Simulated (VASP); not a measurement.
# ZrS2 (P-3m1) in VASP: vibrations by perturbation theory with PBEsol

Aim: the vibrations by perturbation theory of ZrS2 with PBEsol.

All numbers are computed with VASP 6.6.1; they aren't measurements. Logs are shortened: lines on timing, memory, paths and dates and some standing lists are left out, and cuts for length are marked.

## (1) The cell of the first run

Symmetry: P-3m1, No. 164, trigonal system. The conventional cell has a = 3.169 Å, b = 3.169 Å, c = 5.066 Å, α = 90.00°, β = 90.00°, γ = 120.00°. Zr (site symmetry -3m) has 6 S at 2.42 Å and 6 Zr at 3.17 Å within 3.2 Å. Within 3.2 Å of S (site symmetry 3m) lie 3 Zr at 2.42 Å and 9 S at 2.63 to 3.17 Å.

## (2) Vibrations by perturbation theory, PBEsol

Input file INCAR:

```
SYSTEM = ZrS2
PREC = Accurate
ENCUT = 500
EDIFF = 1E-8
ISMEAR = -1
SIGMA = 0.15
LREAL = .FALSE.
LASPH = .TRUE.
NELM = 120
ALGO = Normal
ISIF = 2
LWAVE = .FALSE.
LCHARG = .FALSE.
GGA = PS
NBANDS = 19
IBRION = 8
NSW = 1
GGA_COMPAT = .FALSE.
```

Input file KPOINTS:

```
regular mesh
0
G
  18 18 8
  0 0 0
```

Input file POSCAR:

```
ZrS2
1.0
    3.1693671686      0.0000000000      0.0000000000
   -1.5846835843      2.7447524819      0.0000000000
    0.0000000000      0.0000000000      5.0660381932
Zr S
1 2
Direct
    0.0000000000      0.0000000000      0.0000000000
    0.3333333333      0.6666666667      0.3133414715
    0.6666666667      0.3333333333      0.6866585285
```

Potentials or basis: VASP PAW PBE potentials, release 64 (Zr_sv, S).

Started as:

```console
> cat potpaw_PBE.64/Zr_sv/POTCAR potpaw_PBE.64/S/POTCAR > POTCAR
> mpirun -np 1 vasp_std > vasp.out
```

OUTCAR:

```text
SYSTEM = ZrS2
   PREC = Accurate
   ENCUT = 500
   EDIFF = 1E-8
   ISMEAR = -1
   LREAL = .FALSE.
   LASPH = .TRUE.
   NELM = 120
   ISIF = 2
   GGA = PS
   IBRION = 8
   NSW = 1

 ion  position               nearest neighbor table
   1  0.000  0.000  0.000-   2 2.42   3 2.42   2 2.42   3 2.42   3 2.42   2 2.42
   2  0.333  0.667  0.313-   1 2.42   1 2.42   1 2.42   3 2.63   3 2.63   3 2.63
   3  0.667  0.333  0.687-   1 2.42   1 2.42   1 2.42   2 2.63   2 2.63   2 2.63

  LATTYP: Found a hexagonal cell.
 ALAT       =     3.1693671686
 C/A-ratio  =     1.5984384023

  Lattice vectors:

 A1 = (   3.1693671686,   0.0000000000,   0.0000000000)
 A2 = (  -1.5846835843,   2.7447524819,   0.0000000000)
 A3 = (   0.0000000000,   0.0000000000,   5.0660381932)

Analysis of symmetry for initial positions (statically):
=====================================================================
 Subroutine PRICEL returns:
 Original cell was already a primitive cell.

 Routine SETGRP: Setting up the symmetry group for a
 hexagonal supercell.

 Subroutine GETGRP returns: Found 12 space group operations
 (whereof 12 operations were pure point group operations)
 out of a pool of 24 trial point group operations.

The static configuration has the point symmetry D_3d.

Analysis of symmetry for dynamics (positions and initial velocities):
=====================================================================
 Subroutine PRICEL returns:
 Original cell was already a primitive cell.

 Routine SETGRP: Setting up the symmetry group for a
 hexagonal supercell.

 Subroutine GETGRP returns: Found 12 space group operations
 (whereof 12 operations were pure point group operations)
 out of a pool of 24 trial point group operations.

The dynamic configuration has the point symmetry D_3d.

 Subroutine INISYM returns: Found 12 space group operations
 (whereof 12 operations are pure point group operations),
 and found     1 'primitive' translations

----------------------------------------------------------------------------------------

                                     Primitive cell

  volume of cell :      44.0701

  direct lattice vectors                    reciprocal lattice vectors
     3.169367169  0.000000000  0.000000000     0.315520401  0.182165788  0.000000000
    -1.584683584  2.744752482  0.000000000     0.000000000  0.364331577  0.000000000
     0.000000000  0.000000000  5.066038193     0.000000000  0.000000000  0.197392906

  length of vectors
     3.169367169  3.169367169  5.066038193     0.364331577  0.364331577  0.197392906

  position of ions in fractional coordinates (direct lattice)
     0.000000000  0.000000000  0.000000000
     0.333333333  0.666666667  0.313341472
     0.666666667  0.333333333  0.686658528

  ion indices of the primitive-cell ions
   primitive index   ion index
                 1           1
                 2           2
                 3           3

----------------------------------------------------------------------------------------

 KPOINTS: regular mesh

Automatic generation of k-mesh.
 Grid dimensions read from file:
 generate k-points for:   18   18    8

 Generating k-lattice:

  Cartesian coordinates                     Fractional coordinates (reciprocal lattice)
     0.017528911  0.010120322  0.000000000     0.055555556  0.000000000  0.000000000
     0.000000000  0.020240643  0.000000000     0.000000000  0.055555556  0.000000000
     0.000000000  0.000000000  0.024674113     0.000000000  0.000000000  0.125000000

  Length of vectors
     0.020240643  0.020240643  0.024674113

  Shift w.r.t. Gamma in fractional coordinates (k-lattice)
     0.000000000  0.000000000  0.000000000

 Subroutine IBZKPT returns following result:
 ===========================================

 Found    266 irreducible k-points:

 Following reciprocal coordinates:
            Coordinates               Weight
  0.000000  0.000000  0.000000      1.000000
  0.055556 -0.000000  0.000000      6.000000
  0.111111 -0.000000  0.000000      6.000000
  0.166667 -0.000000  0.000000      6.000000
  0.222222  0.000000  0.000000      6.000000
  0.277778 -0.000000  0.000000      6.000000
[... 16 lines left out ...]
  0.333333  0.111111  0.000000     12.000000
  0.388889  0.111111  0.000000     12.000000
[... 22 lines left out ...]
   NSW    =      1    number of steps for IOM
   IBRION =      8    ionic relax: 0-MD 1-quasi-New 2-CG
   NFREE  =      0    steps in history (QN), initial steepest desc. (CG)
   ISIF   =      2    stress and relaxation
   ISYM   =      2    0-nonsym 1-usesym 2-fastsym
   POTIM  = 0.5000    time-step for ionic-motion
   TEBEG  =    0.0;   TEEND  =   0.0 temperature during run
   PSTRESS=    0.0 pullay stress
   NELECT =      24.0000    total number of electrons
   NUPDOWN=      -1.0000    fix difference up-down
   EMIN   =  10.00;   EMAX   =-10.00  energy-range for DOS
   EFERMI =   0.00;   METHOD = LEGACY
   ISMEAR =    -1;   SIGMA  =   0.15  broadening in eV -4-tet -1-fermi 0-gaus
   EFERMI_NEDOS =   21; number of points for ismear=-14 and -15
   IALGO  =     38    algorithm
   IMIX   =      4    mixing-type and parameters
     AMIX     =   0.40;   BMIX     =  1.00
     AMIX_MAG =   1.60;   BMIX_MAG =  1.00
  volume/ion in A,a.u.               =      14.69        99.13
  Fermi-wavevector in a.u.,A,eV,Ry     =   1.336895  2.526365 24.317519  1.787287
  Thomas-Fermi vector in A             =   2.465486
   LORBIT       =      0    0 simple, 1 ext, 2 COOP (PROOUT), +10 PAW based schemes
   GGA     = PS    functional components
   LHFCALC =     F    Hartree Fock is set to
   AEXX    =    0.0000 exact exchange contribution
   IVDW    =     0    specifies the selected vdW correction
   LEPSILON=     F    determine dielectric tensor
   LRPA    =     F    only Hartree local field effects (RPA)
 non-spin polarized calculation
  energy-cutoff  :      500.00
  volume of cell :       44.07
 maximum number of plane-waves:      1134
   NGX = 11   NGY = 11   NGZ = 19

--------------------------------------- Ionic step        1  -------------------------------------------

 number of electron      24.0000000 magnetization

 Free energy of the ion-electron system (eV)
  ---------------------------------------------------
  ext. energy  EPLUGINS =         0.00000000
  ---------------------------------------------------
  free energy    TOTEN  =       -20.64991253 eV

  energy without entropy =      -20.58948784  energy(sigma->0) =      -20.61970019

 E-fermi :  10.4765     XC(G=0): -12.1363

 val. band max:       10.4754487557   @ k =   0.0000   0.1111   0.2500
 cond. band min:      10.4812375092   @ k =   0.0000   0.1111   0.1250
 fundamental gap:      0.0057887536
 Fermi energy:        10.4764888337

 k-point     1 :       0.0000    0.0000    0.0000
  band No.  band energies     occupation
      1     -37.4489      2.00000
      2     -15.9547      2.00000
      3     -15.2498      2.00000
      4     -15.2498      2.00000
      5      -5.3853      2.00000
      6      -0.9735      2.00000
[... 505 lines left out ...]
      6      -1.9487      2.00000
[... 11 lines left out ...]
     18      18.8660      0.00000
     19      18.9445      0.00000

 [... further k-points ...]

------------------------ aborting loop because EDIFF is reached ----------------------------------------

  FORCE on cell =-STRESS in cart. coord.  units (eV):
  Direction    XX          YY          ZZ          XY          YZ          ZX
  --------------------------------------------------------------------------------------
  -------------------------------------------------------------------------------------
  Total       11.0519573     11.0519573     11.0967408     -0.0000000     -0.0000000      0.0000000
  in kB      401.7959744    401.7959744    403.4240871     -0.0000000     -0.0000000      0.0000000
  external PRESSURE =     402.3386786 kB  Pullay stress =       0.0000000 kB

 VOLUME and BASIS-vectors are now :
 -----------------------------------------------------------------------------
  energy-cutoff  :      500.00
  volume of cell :       44.07
      direct lattice vectors                 reciprocal lattice vectors
     3.169367169  0.000000000  0.000000000     0.315520401  0.182165788  0.000000000
    -1.584683584  2.744752482  0.000000000     0.000000000  0.364331577  0.000000000
     0.000000000  0.000000000  5.066038193     0.000000000  0.000000000  0.197392906

 POSITION                                       TOTAL-FORCE (eV/Angst)
 -----------------------------------------------------------------------------------
      0.00000      0.00000      0.00000         0.000000      0.000000      0.000000
     -0.00000      1.82983      1.58740         0.000000     -0.000000     -0.005567
      1.58468      0.91492      3.47864        -0.000000      0.000000      0.005567
 -----------------------------------------------------------------------------------
    total drift:                                0.000000     -0.000000      0.000000

  FREE ENERGIE OF THE ION-ELECTRON SYSTEM (eV)
  ---------------------------------------------------
  free  energy   TOTEN  =       -20.6499125309 eV

  energy  without entropy=      -20.5894878417  energy(sigma->0) =      -20.61970019

[... ionic steps 2 to 3 ...]

--------------------------------------- Ionic step        4  -------------------------------------------

------------------------ aborting loop because EDIFF is reached ----------------------------------------
[... 11 lines left out ...]
[... ionic steps 8 to 8 ...]

--------------------------------------- Ionic step        9  -------------------------------------------

 Free energy of the ion-electron system (eV)
  ---------------------------------------------------
  ---------------------------------------------------
  free energy    TOTEN  =        -0.12747516 eV

  energy without entropy =       -0.12744147

------------------------ aborting loop because EDIFF is reached ----------------------------------------

 INTERNAL STRAIN TENSOR  FOR ION    2  DIRECTION 3   (eV/Angst):
 -----------------------------------------------------------------------------
   -15.62532  0.00000  0.00000
     0.00000-15.62532 -0.00000
     0.00000  0.00000-12.27952

 INTERNAL STRAIN TENSOR FOR ION    3 for displacements in x,y,z  (eV/Angst):
          X           Y           Z          XY          YZ          ZX
  --------------------------------------------------------------------------------
  x     0.00000     0.00000     0.00000    -5.58960     0.00000    11.15351
  y    -5.58960     5.58960    -0.00000     0.00000    12.29151     0.00000
  z    15.62532    15.62532    12.27952     0.00000     0.00000     0.00000

 SECOND DERIVATIVES (NOT SYMMETRIZED)
 ------------------------------------
               1X          1Y          1Z          2X          2Y          2Z          3X          3Y          3Z
  1X    -8.296115    0.000000    0.000000    4.148057    0.000000    0.000000    4.148057    0.000000    0.000000
  1Y     0.000000   -8.296115    0.000000    0.000000    4.148057    0.000000    0.000000    4.148057    0.000000
  1Z     0.000000    0.000000  -27.895148    0.000000   -0.000000   13.947574    0.000000   -0.000000   13.947574
  2X     4.136558    0.000000    0.000000   -6.268369    0.000000    0.000000    2.131812    0.000000    0.000000
  2Y     0.000000    4.136558    0.000000    0.000000   -6.268369    0.000000    0.000000    2.131812    0.000000
  2Z     0.000000   -0.000000   13.953073    0.000000    0.000000  -18.792324    0.000000    0.000000    4.839251
  3X     4.136558    0.000000    0.000000    2.131812    0.000000    0.000000   -6.268369    0.000000    0.000000
  3Y     0.000000    4.136558    0.000000    0.000000    2.131812    0.000000    0.000000   -6.268369    0.000000
  3Z     0.000000   -0.000000   13.953073    0.000000    0.000000    4.839251    0.000000    0.000000  -18.792324

 Eigenvectors and eigenvalues of the dynamical matrix
 ----------------------------------------------------

   1 f  =   13.456664 THz    84.550712 2PiTHz  448.865987 cm-1    55.652264 meV
             X         Y         Z           dx          dy          dz
      0.000000  0.000000  0.000000    -0.000000    0.000000   -0.642426
     -0.000000  1.829835  1.587400    -0.000000    0.000000    0.541890
      1.584684  0.914917  3.478638     0.000000   -0.000000    0.541890
[... 43 lines left out ...]
   9 f/i=    0.005012 THz     0.031490 2PiTHz    0.167176 cm-1     0.020727 meV
             X         Y         Z           dx          dy          dz
      0.000000  0.000000  0.000000     0.023509   -0.765485    0.000000
     -0.000000  1.829835  1.587400     0.013958   -0.454472    0.000000
      1.584684  0.914917  3.478638     0.013958   -0.454472    0.000000

--------------------------------------------------------------------------------------------------------

 ELASTIC MODULI CONTR FROM IONIC RELAXATION (kBar)
 Direction    XX          YY          ZZ          XY          YZ          ZX
 --------------------------------------------------------------------------------
 XX       -1021.6490   -480.7712   -590.3561     -0.0000    594.6942      0.0000
 YY        -480.7712  -1021.6490   -590.3561     -0.0000   -594.6942      0.0000
 ZZ        -590.3561   -590.3561   -463.9452     -0.0000      0.0000      0.0000
 XY          -0.0000     -0.0000     -0.0000   -270.4389      0.0000    539.6346
 YZ         594.6942   -594.6942      0.0000      0.0000  -1307.7307     -0.0000
 ZX           0.0000      0.0000      0.0000    539.6346     -0.0000  -1076.7887
 --------------------------------------------------------------------------------
```

Wall time 21 min (1 thread of Intel Xeon 6975P-C (Granite Rapids), shared host); peak memory 1.9 GiB.

What came out:

* Highest phonon frequency at Γ, LO-TO splitting left out: 449 cm⁻¹

Phonon frequencies in cm⁻¹ (negative: imaginary):
```csv
q point,frequencies
"(0.000, 0.000, 0.000)",0 0 0 245 245 267 267 448 449
```

Caveat: the cell stands under pressure or tension, which shifts response properties; the PAW data sets were made with another functional, which shifts forces and pressure a little.
